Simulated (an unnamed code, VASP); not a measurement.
## MgO: VASP beside the unnamed code

The input INCAR:

```
ALGO = Normal
EDIFF = 1E-6
ENCUT = 600
GGA = PE
GGA_COMPAT = False
ISIF = 2
ISMEAR = 0
LASPH = True
LCHARG = False
LREAL = False
LWAVE = False
NBANDS = 16
NELM = 120
PREC = Accurate
SIGMA = 0.05
```

Contents of KPOINTS:

```
k-points
0
Gamma
  9 9 6
```

The input POSCAR:

```
MgO
1.0
    3.3449000000      0.0000000000      0.0000000000
   -1.6724500000      2.8967683731      0.0000000000
    0.0000000000      0.0000000000      4.4506000000
Mg O
2 2
Direct
    0.6666666667      0.3333333333      0.7500000000
    0.3333333333      0.6666666667      0.2500000000
    0.6666666667      0.3333333333      0.2500000000
    0.3333333333      0.6666666667      0.7500000000
```

Input for the unnamed code:

```yaml
crystal:
  lattice:
    - [3.3449, 0.0, 0.0]
    - [-1.67245, 2.8967683731, 0.0]
    - [0.0, 0.0, 4.4506]
  atoms:
    - { symbol: Mg, position: [0.6666666667, 0.3333333333, 0.75] }
    - { symbol: Mg, position: [0.3333333333, 0.6666666667, 0.25] }
    - { symbol: O, position: [0.6666666667, 0.3333333333, 0.25] }
    - { symbol: O, position: [0.3333333333, 0.6666666667, 0.75] }
basis:
  ecutwfc: 520.0
kpoints:
  mp_grid: { grid: [9, 9, 6] }
hamiltonian:
  xc: pbe
scf:
  occupations: { method: gaussian, width: 0.05 }
output:
  forces: true
  stress: true
  eigenvalues: true
```

Alike in both runs: task single point; functional PBE; k mesh 9 × 9 × 6; occupations gaussian, width 0.05 eV; no spin polarisation.

|  | VASP | unnamed code |
| --- | --- | --- |
| version | VASP 6.6.1 | unnamed code |
| potentials or method | VASP PAW PBE potentials, release 64 (Mg, O) | scalar-relativistic, plane waves, PAW |
| plane-wave cutoff (eV) | 600 | 520 |
| valence electrons in the cell | 16 | 32 |

```tsv
	VASP	unnamed code	unnamed code less VASP
gap on the k mesh at the Fermi level (eV)	3.44	3.46	+0.017
least direct gap on the mesh (eV)	3.44	3.46	+0.017
pressure (GPa)	9.1	9.7	+0.64
traceless stress, the component that is largest in VASP (GPa)	-11.97	-11.76	+0.215
```

With one functional, cell and mesh, what is left measures potentials, basis and numerics. VASP's potentials hold 16 valence electrons a cell and the unnamed code's 32, so a difference there can come from the potentials and not from the codes.

How long it took:

- unnamed code: 2.6 s of wall time on 1 thread of an Arm Neoverse V2, started by `dft run input.yaml --threads 1 --pin off --max-ram 2048MiB --backend cpu --events-out ev --progress --plain --runs-dir out`.

Each time is that of a single run on a host shared with other jobs, which can slow it. A run may also have computed things that aren't shown. The unnamed code was a development build. These times show the scale of the cost.
